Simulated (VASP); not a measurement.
# BAs (gw) (Imm2) in VASP: notebook

Runs on BAs (gw). Level: PBEsol. Tasks: single point.

Everything below comes from runs of VASP 6.6.1. Logs are shortened: lines on timing, memory, paths and dates and some standing lists are left out, and cuts for length are marked.

## Step 1: The cell of the first run

Symmetry: Imm2, No. 44, orthorhombic system. Conventional cell: a = 3.338 Å, b = 3.382 Å, c = 4.720 Å, α = 90.00°, β = 90.00°, γ = 90.00°. B (site symmetry mm2) has 4 As at 2.05 to 2.06 Å within 2.7 Å. Within 2.7 Å of As (site symmetry mm2) lie 4 B at 2.05 to 2.06 Å.

## Step 2: Single point, PBEsol

File INCAR:

```
  PREC = Accurate
  ENCUT = 500
  EDIFF = 1E-6
  ISMEAR = 0
  SIGMA = 0.01
  LREAL = F
  LASPH = T
  NELM = 120
  ALGO = Normal
  ISIF = 2
  LWAVE = F
  LCHARG = F
  GGA = PS
  NBANDS = 11
  GGA_COMPAT = F
```

File KPOINTS:

```
regular mesh
0
Gamma
  4 4 4
```

File POSCAR:

```
BAs
1.0
    0.0157391934      2.3757699099      2.3600307165
    2.3757699099      0.0157391934      2.3600307165
    2.3915091033      2.3915091033      0.0000000000
B As
1 1
Direct
    0.0006691467      0.0006691467     -0.0006691467
    0.2493308533      0.2493308533      0.2506691467
```

Potentials or basis: VASP PAW PBE potentials, release 64 (B, As).

Launch:

```bash
cat potpaw_PBE.64/B/POTCAR potpaw_PBE.64/As/POTCAR > POTCAR
mpirun -np 1 vasp_std > vasp.out
```

OUTCAR:

```text
PREC = Accurate
   ENCUT = 500
   EDIFF = 1E-6
   ISMEAR = 0
   LREAL = F
   LASPH = T
   NELM = 120
   ISIF = 2
   GGA = PS

 ion  position               nearest neighbor table
   1  0.001  0.001  0.999-   2 2.05   2 2.05   2 2.06   2 2.06
   2  0.249  0.249  0.251-   1 2.05   1 2.05   1 2.06   1 2.06

  LATTYP: Found a body centered orthorhombic cell.
 ALAT       =     3.3375874469
 B/A-ratio  =     1.0133381259
 C/A-ratio  =     1.4142135624

  Lattice vectors:

 A1 = (   2.3757699099,   0.0157391934,  -2.3600307165)
 A2 = (  -2.3757699099,  -0.0157391934,  -2.3600307165)
 A3 = (   0.0157391934,   2.3757699099,   2.3600307165)

Analysis of symmetry for initial positions (statically):
=====================================================================
 Subroutine PRICEL returns:
 Original cell was already a primitive cell.

 Routine SETGRP: Setting up the symmetry group for a
 body centered orthorhombic supercell.

 Subroutine GETGRP returns: Found  4 space group operations
 (whereof  4 operations were pure point group operations)
 out of a pool of  8 trial point group operations.

The static configuration has the point symmetry C_2v.

Analysis of symmetry for dynamics (positions and initial velocities):
=====================================================================
 Subroutine PRICEL returns:
 Original cell was already a primitive cell.

 Routine SETGRP: Setting up the symmetry group for a
 body centered orthorhombic supercell.

 Subroutine GETGRP returns: Found  4 space group operations
 (whereof  4 operations were pure point group operations)
 out of a pool of  8 trial point group operations.

The dynamic configuration has the point symmetry C_2v.

 Subroutine INISYM returns: Found  4 space group operations
 (whereof  4 operations are pure point group operations),
 and found     1 'primitive' translations

----------------------------------------------------------------------------------------

                                     Primitive cell

  volume of cell :      26.6402

  direct lattice vectors                    reciprocal lattice vectors
     0.015739193  2.375769910  2.360030716    -0.211861649  0.211861649  0.211861649
     2.375769910  0.015739193  2.360030716     0.211861649 -0.211861649  0.211861649
     2.391509103  2.391509103  0.000000000     0.209073007  0.209073007 -0.211861649

  length of vectors
     3.348772218  3.348772218  3.382104608     0.366955141  0.366955141  0.363742221

  position of ions in fractional coordinates (direct lattice)
     0.000669147  0.000669147  0.999330853
     0.249330853  0.249330853  0.250669147

  ion indices of the primitive-cell ions
   primitive index   ion index
                 1           1
                 2           2

----------------------------------------------------------------------------------------

 KPOINTS: regular mesh

Automatic generation of k-mesh.
 Grid dimensions read from file:
 generate k-points for:    4    4    4

 Generating k-lattice:

  Cartesian coordinates                     Fractional coordinates (reciprocal lattice)
    -0.052965412  0.052965412  0.052965412     0.250000000  0.000000000  0.000000000
     0.052965412 -0.052965412  0.052965412     0.000000000  0.250000000  0.000000000
     0.052268252  0.052268252 -0.052965412     0.000000000  0.000000000  0.250000000

  Length of vectors
     0.091738785  0.091738785  0.090935555

  Shift w.r.t. Gamma in fractional coordinates (k-lattice)
     0.000000000  0.000000000  0.000000000

 Subroutine IBZKPT returns following result:
 ===========================================

 Found     18 irreducible k-points:

 Following reciprocal coordinates:
            Coordinates               Weight
  0.000000  0.000000  0.000000      1.000000
  0.250000  0.000000  0.000000      4.000000
  0.500000  0.000000  0.000000      2.000000
  0.250000  0.250000  0.000000      2.000000
  0.500000  0.250000  0.000000      4.000000
 -0.250000  0.250000  0.000000      2.000000
[... 10 lines left out ...]
  0.250000  0.250000  0.500000      2.000000
 -0.250000  0.250000  0.500000      2.000000
   k-points           NKPTS =     18   k-points in BZ     NKDIM =     18   number of bands    NBANDS=     11
   number of dos      NEDOS =    301   number of ions     NIONS =      2
   total plane-waves  NPLWV =  16128
   dimension x,y,z NGX =    24 NGY =   24 NGZ =   28
   dimension x,y,z NGXF=    48 NGYF=   48 NGZF=   56
   ions per type =               1   1
   NGX,Y,Z   is equivalent  to a cutoff of  11.91, 11.91, 13.76 a.u.
   NGXF,Y,Z  is equivalent  to a cutoff of  23.83, 23.83, 27.53 a.u.
 SYSTEM =  unknown system
   PREC   = accura    normal or accurate (medium, high low for compatibility)
   ISTART =      0    job   : 0-new  1-cont  2-samecut
   ICHARG =      2    charge: 1-file 2-atom 10-const
   ISPIN  =      1    spin polarized calculation?
   LNONCOLLINEAR =      F non collinear calculations
   LSORBIT =      F    spin-orbit coupling
   LASPH  =      T    aspherical Exc in radial PAW
   ENCUT  =  500.0 eV  36.75 Ry    6.06 a.u.   6.11  6.11  6.17*2*pi/ulx,y,z
   NELM   =    120;   NELMIN=  2; NELMDL= -5     # of ELM steps
   EDIFF  = 0.1E-05   stopping-criterion for ELM
   LREAL  =      F    real-space projection
   EDIFFG = 0.1E-04   stopping-criterion for IOM
   NSW    =      0    number of steps for IOM
   IBRION =     -1    ionic relax: 0-MD 1-quasi-New 2-CG
   NFREE  =      0    steps in history (QN), initial steepest desc. (CG)
   ISIF   =      2    stress and relaxation
   ISYM   =      2    0-nonsym 1-usesym 2-fastsym
   POTIM  = 0.5000    time-step for ionic-motion
   TEBEG  =    0.0;   TEEND  =   0.0 temperature during run
   PSTRESS=    0.0 pullay stress
   NELECT =       8.0000    total number of electrons
   NUPDOWN=      -1.0000    fix difference up-down
   EMIN   =  10.00;   EMAX   =-10.00  energy-range for DOS
   EFERMI =   0.00;   METHOD = LEGACY
   ISMEAR =     0;   SIGMA  =   0.01  broadening in eV -4-tet -1-fermi 0-gaus
   EFERMI_NEDOS =   21; number of points for ismear=-14 and -15
   IALGO  =     38    algorithm
   IMIX   =      4    mixing-type and parameters
     AMIX     =   0.40;   BMIX     =  1.00
     AMIX_MAG =   1.60;   BMIX_MAG =  1.00
  volume/ion in A,a.u.               =      13.32        89.89
  Fermi-wavevector in a.u.,A,eV,Ry     =   1.096291  2.071689 16.352205  1.201853
  Thomas-Fermi vector in A             =   2.232630
   LORBIT       =      0    0 simple, 1 ext, 2 COOP (PROOUT), +10 PAW based schemes
   GGA     = PS    functional components
   LHFCALC =     F    Hartree Fock is set to
   AEXX    =    0.0000 exact exchange contribution
   IVDW    =     0    specifies the selected vdW correction
   LEPSILON=     F    determine dielectric tensor
   LRPA    =     F    only Hartree local field effects (RPA)
 non-spin polarized calculation
 Gauss-broadening in eV      SIGMA  =   0.01
  energy-cutoff  :      500.00
  volume of cell :       26.64
 maximum number of plane-waves:       692
   NGX = 13   NGY = 13   NGZ = 13

 number of electron       8.0000001 magnetization

 Free energy of the ion-electron system (eV)
  ---------------------------------------------------
  ext. energy  EPLUGINS =         0.00000000
  ---------------------------------------------------
  free energy    TOTEN  =       -12.00732880 eV

  energy without entropy =      -12.00732880  energy(sigma->0) =      -12.00732880

 E-fermi :   6.4431     XC(G=0): -10.8107

 val. band max:        6.3791656278   @ k =   0.0000   0.0000   0.0000
 cond. band min:       7.4176681132   @ k =   0.5000   0.5000   0.0000
 fundamental gap:      1.0385024854
 Fermi energy:         6.4430560848

 k-point     1 :       0.0000    0.0000    0.0000
  band No.  band energies     occupation
      1      -9.3231      2.00000
      2       6.2589      2.00000
      3       6.3769      2.00000
      4       6.3792      2.00000
      5       9.5026      0.00000
      6       9.5446      0.00000
      7       9.7045      0.00000
      8      11.3271      0.00000
      9      15.7827      0.00000
     10      19.2463      0.00000
     11      19.4262      0.00000

 k-point     2 :       0.2500    0.0000    0.0000
  band No.  band energies     occupation
      1      -8.2838      2.00000
      2       1.3419      2.00000
      3       5.0537      2.00000
      4       5.1696      2.00000
      5       9.3889      0.00000
      6      10.9163      0.00000
      7      11.0324      0.00000
      8      14.3523      0.00000
      9      17.3904      0.00000
     10      17.5045      0.00000
     11      17.6033      0.00000

 k-point     3 :       0.5000    0.0000    0.0000
  band No.  band energies     occupation
      1      -6.3032      2.00000
      2      -2.6710      2.00000
      3       4.3616      2.00000
      4       4.4757      2.00000
      5       9.0196      0.00000
      6      10.9652      0.00000
      7      11.1054      0.00000
      8      15.0255      0.00000
      9      19.0814      0.00000
     10      20.9236      0.00000
     11      21.1279      0.00000

 k-point     4 :       0.2500    0.2500    0.0000
  band No.  band energies     occupation
      1      -7.9321      2.00000
      2       2.2677      2.00000
      3       3.4081      2.00000
      4       3.6030      2.00000
      5       7.8307      0.00000
      6      10.7871      0.00000
      7      13.8045      0.00000
      8      13.8505      0.00000
      9      16.8018      0.00000
     10      20.2519      0.00000
     11      20.7743      0.00000

 k-point     5 :       0.5000    0.2500    0.0000
  band No.  band energies     occupation
      1      -5.9068      2.00000
      2      -1.4904      2.00000
      3       1.4775      2.00000
      4       2.9233      2.00000
      5       8.4463      0.00000
      6      12.2870      0.00000
      7      14.0878      0.00000
      8      14.2619      0.00000
      9      18.4040      0.00000
     10      21.3607      0.00000
     11      22.2482      0.00000
[... 127 lines left out ...]
 k-point    15 :       0.2500   -0.0000    0.5000
  band No.  band energies     occupation
      1      -5.9856      2.00000
      2      -1.5129      2.00000
      3       1.4465      2.00000
      4       3.0903      2.00000
      5       8.6502      0.00000
      6      12.2459      0.00000
      7      14.1972      0.00000
      8      14.3555      0.00000
      9      18.2952      0.00000
     10      21.3199      0.00000
     11      22.1870      0.00000

 k-point    16 :       0.5000   -0.0000    0.5000
  band No.  band energies     occupation
      1      -5.0232      2.00000
      2      -2.3508      2.00000
      3       2.1417      2.00000
      4       2.1532      2.00000
      5       7.6366      0.00000
      6       7.6500      0.00000
      7      17.8210      0.00000
      8      17.9390      0.00000
      9      19.3214      0.00000
     10      23.7711      0.00000
     11      24.3054      0.00000

 k-point    17 :       0.2500    0.2500    0.5000
  band No.  band energies     occupation
      1      -6.7827      2.00000
      2      -0.3783      2.00000
      3       1.0740      2.00000
      4       4.3303      2.00000
      5       9.8575      0.00000
      6      12.5417      0.00000
      7      13.4152      0.00000
      8      13.9334      0.00000
      9      16.7408      0.00000
     10      18.2466      0.00000
     11      22.0134      0.00000

 k-point    18 :      -0.2500    0.2500    0.5000
  band No.  band energies     occupation
      1      -4.8405      2.00000
      2      -1.8327      2.00000
      3       0.6313      2.00000
      4       0.9273      2.00000
      5      11.5502      0.00000
      6      12.4281      0.00000
      7      13.1107      0.00000
      8      13.5584      0.00000
      9      18.6628      0.00000
     10      21.9565      0.00000
     11      22.0471      0.00000

------------------------ aborting loop because EDIFF is reached ----------------------------------------

  FORCE on cell =-STRESS in cart. coord.  units (eV):
  Direction    XX          YY          ZZ          XY          YZ          ZX
  --------------------------------------------------------------------------------------
  -------------------------------------------------------------------------------------
  Total        0.6069383      0.6069383      0.8217518     -0.3303632      0.0000000     -0.0000000
  in kB       36.5020937     36.5020937     49.4212727    -19.8684934      0.0000000     -0.0000000
  external PRESSURE =      40.8084867 kB  Pullay stress =       0.0000000 kB

 VOLUME and BASIS-vectors are now :
 -----------------------------------------------------------------------------
  energy-cutoff  :      500.00
  volume of cell :       26.64
      direct lattice vectors                 reciprocal lattice vectors
     0.015739193  2.375769910  2.360030716    -0.211861649  0.211861649  0.211861649
     2.375769910  0.015739193  2.360030716     0.211861649 -0.211861649  0.211861649
     2.391509103  2.391509103  0.000000000     0.209073007  0.209073007 -0.211861649

 POSITION                                       TOTAL-FORCE (eV/Angst)
 -----------------------------------------------------------------------------------
      2.39151      2.39151      0.00316         0.000000      0.000000     -0.003297
      1.19575      1.19575      1.17686        -0.000000     -0.000000      0.003297
 -----------------------------------------------------------------------------------
    total drift:                                0.000000      0.000000     -0.000176

  FREE ENERGIE OF THE ION-ELECTRON SYSTEM (eV)
  ---------------------------------------------------
  free  energy   TOTEN  =       -12.0073288037 eV

  energy  without entropy=      -12.0073288037  energy(sigma->0) =      -12.00732880
```

Wall time 8.9 s (1 thread of Intel Xeon 8259CL, shared host); peak memory 0.14 GiB.

Results:

```yaml
Free_energy: -12.0073 eV
Pressure: 4.1 GPa
Largest_force: 0.003 eV/Å
Band_gap_on_the_k_mesh: 1.04 eV, indirect (least direct gap 3.12 eV)
```

Forces on the atoms (eV/Å):
```
B    0.000  0.000 -0.003
As   0.000  0.000  0.003
```

Stress tensor (GPa, compression positive):
```
 3.65 -1.99  0.00
-1.99  3.65  0.00
 0.00  0.00  4.94
```

Caveat: the k points lie up to 0.58 Å⁻¹ apart; the PAW data sets were made with another functional, which shifts forces and pressure a little. A k mesh can miss the band edges.

[end of part 1 of 2]
